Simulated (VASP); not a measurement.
Wanted: the native input for a VASP 6.6.1 run.

```
Task                   : single point
Functional             : r2SCAN
Potentials or basis    : VASP PAW PBE potentials, release 64 (Cr_pv)
Cutoff                 : 520 eV
k mesh                 : 10 × 10 × 15
Occupations            : fermi-dirac, width 0.1 eV
Spin                   : no spin polarisation
Dipole correction      : no
Further INCAR settings : ALGO = Normal; EDIFF = 1e-06; NBANDS = 25
```

Cr:

```
CELL_PARAMETERS angstrom
4.26098 0.00000 0.00000
-2.13049 3.69012 0.00000
0.00000 0.00000 2.29910
ATOMIC_POSITIONS crystal
Cr 0.00000 0.00000 0.00000
Cr 0.33333 0.66667 0.50000
Cr 0.66667 0.33333 0.50000
```

This isn't the form of Cr at room conditions, which is bcc.

These files were run (other wordings do the same):

POSCAR

```
Cr
1.0
    4.2609846073      0.0000000000      0.0000000000
   -2.1304923037      3.6901209151      0.0000000000
    0.0000000000      0.0000000000      2.2991025282
Cr
3
Direct
    0.0000000000      1.0000000000      0.0000000000
    0.3333333333      0.6666666667      0.5000000000
    0.6666666667      0.3333333333      0.5000000000
```

INCAR.step1

```
ALGO = Normal ; EDIFF = 1E-4
ENCUT = 520 ; GGA = PE
ISMEAR = -1 ; LASPH = True
LCHARG = False ; LREAL = False
LWAVE = True ; NBANDS = 25
NELM = 80 ; PREC = Accurate
SIGMA = 0.1
```

INCAR.step2

```
ALGO = Normal ; EDIFF = 1E-6
ENCUT = 520 ; ISIF = 2
ISMEAR = -1 ; ISTART = 1
LASPH = True ; LCHARG = False
LMIXTAU = True ; LREAL = False
LWAVE = False ; METAGGA = R2SCAN
NBANDS = 25 ; NELM = 80
PREC = Accurate ; SIGMA = 0.1
```

KPOINTS

```
k-points
0
Gamma
  10 10 15
```

Potentials or basis: VASP PAW PBE potentials, release 64 (Cr_pv).

Command:

```sh
$ cat potpaw_PBE.64/Cr_pv/POTCAR > POTCAR
$ cp INCAR.step1 INCAR
$ mpirun -np 1 vasp_std > vasp.out
$ cp INCAR.step2 INCAR
$ mpirun -np 1 vasp_std > vasp.out
```

Results of the run:

```yaml
Pressure: -8.4 GPa
Band_gap_on_the_k_mesh: zero (bands 18 and 19 overlap by 0.55 eV)
```

Caveat: the cell stands under tension; the PAW data sets were made with another functional, which shifts forces and pressure a little; the run has no spin polarisation.

It took 2.3 min on 1 thread of Intel(R) Xeon(R) 6975P-C (Granite Rapids), with other jobs on the host, peak memory 0.2 GiB.
